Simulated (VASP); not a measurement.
A run of VASP 6.6.1:

Contents of INCAR:

```
SYSTEM = YbGe2Ru2
PREC = Accurate
ENCUT = 520
EDIFF = 1E-6
ISMEAR = -1
SIGMA = 0.05
LREAL = .FALSE.
LASPH = .TRUE.
NELM = 150
ALGO = Normal
ISIF = 2
LWAVE = .FALSE.
LCHARG = .FALSE.
ISPIN = 2
MAGMOM = 0.5 0.5 0.5 0 0
LORBIT = 11
NUPDOWN = 1.5
LMAXMIX = 6
GGA = PS
NBANDS = 52
```

File KPOINTS:

```
regular mesh
0
G
  8 8 8
  0 0 0
```

Contents of POSCAR:

```
YbGe2Ru2
1.0
   -2.1015000000      2.1015000000      4.8815000000
    2.1015000000     -2.1015000000      4.8815000000
    2.1015000000      2.1015000000     -4.8815000000
Yb Ru Ge
1 2 2
Direct
    0.0000000000      0.0000000000      0.0000000000
    0.2500000000      0.7500000000      0.5000000000
    0.7500000000      0.2500000000      0.5000000000
    0.6250000000      0.6250000000      0.0000000000
    0.3750000000      0.3750000000      0.0000000000
```

Potentials or basis: VASP PAW PBE potentials, release 64 (Yb, Ru_pv, Ge_d).

Run with:

```bash
$ cat potpaw_PBE.64/Yb/POTCAR potpaw_PBE.64/Ru_pv/POTCAR potpaw_PBE.64/Ge_d/POTCAR > POTCAR
$ mpirun -np 1 vasp_std > vasp.out
```

Hardware: 1 thread of Oxide Virtual Turin-like Processor (shared host).

Question: Estimate the wall time of this run.

Answer: Run time: 80 min on 1 thread of Oxide Virtual Turin-like Processor, with other jobs on the host, peak memory 0.68 GiB. Counts: scf iterations 40, k points 59.
